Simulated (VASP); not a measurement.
Here is a VASP 6.6.1 calculation.

File INCAR:

```
SYSTEM = V
PREC = Accurate
ENCUT = 520
EDIFF = 1E-6
ISMEAR = -1
SIGMA = 0.1
LREAL = .False.
LASPH = .True.
NELM = 60
ALGO = Normal
ISIF = 2
LWAVE = .False.
LCHARG = .False.
GGA = PE
NBANDS = 26
```

File KPOINTS:

```
regular mesh
0
Gamma
  11 11 17
  0 0 0
```

File POSCAR:

```
V
1.0
    4.5684636296      0.0000000000      0.0000000000
   -2.2842318148      3.9564055595      0.0000000000
    0.0000000000      0.0000000000      2.4521057965
V
3
Direct
    1.0000000000      1.0000000000      0.0000000000
    0.3333333333      0.6666666667      0.5000000000
    0.6666666667      0.3333333333      0.5000000000
```

Potentials or basis: VASP PAW PBE potentials, release 64 (V_sv).

Run with:

```bash
$ cat potpaw_PBE.64/V_sv/POTCAR > POTCAR
$ mpirun -np 1 vasp_std > vasp.out
```

Question: Estimate the band gap on the k mesh.

Answer: Zero (an odd number of electrons rules out a gap without spin polarisation).

Question: Predict the pressure.

Answer: -11.4 GPa.

Stress tensor (GPa, compression positive):
```
-11.38   0.00   0.00
  0.00 -11.38   0.00
  0.00   0.00 -11.53
```

Caveat: the cell stands under tension.

Timing: the PBE single point behind this (3 atoms in its input) needed 68 s of wall time on one MPI rank of Intel Xeon 6975P-C (Granite Rapids). The host was shared with other jobs.
